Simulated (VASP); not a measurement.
## ZrAl14N16 (a cell with a defect): single point with PBE

System: ZrAl14N16 (a cell with a defect).

```
Zr N Al
1.0
     6.25951    0.00000    0.00000
    -3.12976    5.42090    0.00000
     0.00000    0.00000   10.03481
Zr N Al
1 16 14
Direct
  0.20530 0.29483 0.38627
  0.36418 0.13683 0.48523
  0.14966 0.35144 0.18644
  0.33752 0.16394 0.93707
  0.17158 0.32996 0.73916
  0.34807 0.66381 0.42376
  0.14439 0.83170 0.18650
  0.33494 0.67795 0.94911
  0.16505 0.81570 0.69406
  0.83669 0.15267 0.42357
  0.66992 0.35707 0.18607
  0.82353 0.16638 0.94908
  0.68577 0.33641 0.69401
  0.83922 0.66195 0.44581
  0.66118 0.83975 0.18748
  0.82758 0.67402 0.93627
  0.66594 0.83553 0.68651
  0.33975 0.16169 0.73862
  0.16793 0.33355 0.98711
  0.32595 0.69375 0.22633
  0.17278 0.80848 0.50261
  0.33399 0.66179 0.75721
  0.16286 0.84388 0.00340
  0.80723 0.17510 0.22598
  0.69252 0.32839 0.50253
  0.83976 0.16749 0.75717
  0.65771 0.33869 0.00313
  0.83009 0.67102 0.24342
  0.67196 0.82889 0.49462
  0.83568 0.66586 0.74772
  0.66435 0.83693 0.99891
```

```yaml
Program: VASP 6.6.1
Task: single point
Functional: PBE
Potentials_or_basis: VASP PAW PBE potentials, release 64 (Zr_sv, N, Al)
Cutoff: 520 eV
k_mesh: 1 × 1 × 1
Occupations: fermi-dirac, width 0.01 eV
Spin: no spin polarisation
Dipole_correction: no
Charge: -2
Further_INCAR_settings: LREAL = Auto; ALGO = Normal; EDIFF = 1e-06; NBANDS = 88; NELECT = 136.0
```

```json
{"Largest force": "0.161 eV/Å"}
```

Forces in eV/Å, atoms in the order of the input:
```
Zr  -0.096  0.093  0.090
N   -0.002 -0.002  0.033
N    0.036 -0.022  0.017
N    0.010 -0.006 -0.014
N    0.006 -0.005 -0.042
N   -0.024  0.050  0.023
N    0.010 -0.038 -0.043
N    0.012 -0.017  0.000
N    0.003 -0.003 -0.002
N   -0.067 -0.008  0.032
N    0.031  0.010 -0.031
N    0.018 -0.004 -0.001
N    0.002 -0.003  0.000
N   -0.006  0.004 -0.015
N    0.008 -0.003  0.010
N    0.002 -0.003 -0.009
N   -0.003 -0.001  0.004
Al   0.003 -0.003 -0.015
Al   0.020 -0.012  0.028
Al   0.021 -0.009 -0.013
Al  -0.024  0.015 -0.001
Al   0.001 -0.014 -0.001
Al   0.009 -0.012 -0.017
Al   0.022 -0.014 -0.003
Al  -0.025  0.011  0.005
Al   0.010  0.001 -0.001
Al   0.014 -0.004 -0.016
Al   0.002  0.009 -0.013
Al  -0.002  0.001  0.003
Al   0.002 -0.005 -0.002
Al   0.006 -0.005 -0.006
```

Levels at points of the mesh, in eV from the Fermi level:
| k point | band 66 | band 67 | band 68 | band 69 | band 70 | band 71 |
| --- | --- | --- | --- | --- | --- | --- |
| (0.00, 0.00, 0.00) | -1.40 | -0.86 | -0.39 | 1.85 | 2.11 | 2.13 |

Wall time 68 s on 1 thread of Intel Xeon 8481C (shared host), peak memory 0.42 GiB.

Caveat: the k points lie up to 1.16 Å⁻¹ apart, too coarse for converged energies, forces and pressures; the cell carries a net charge on a neutralising background, which shifts energy and pressure; the cell is charged against a uniform background, so pressure and absolute levels hang on convention.
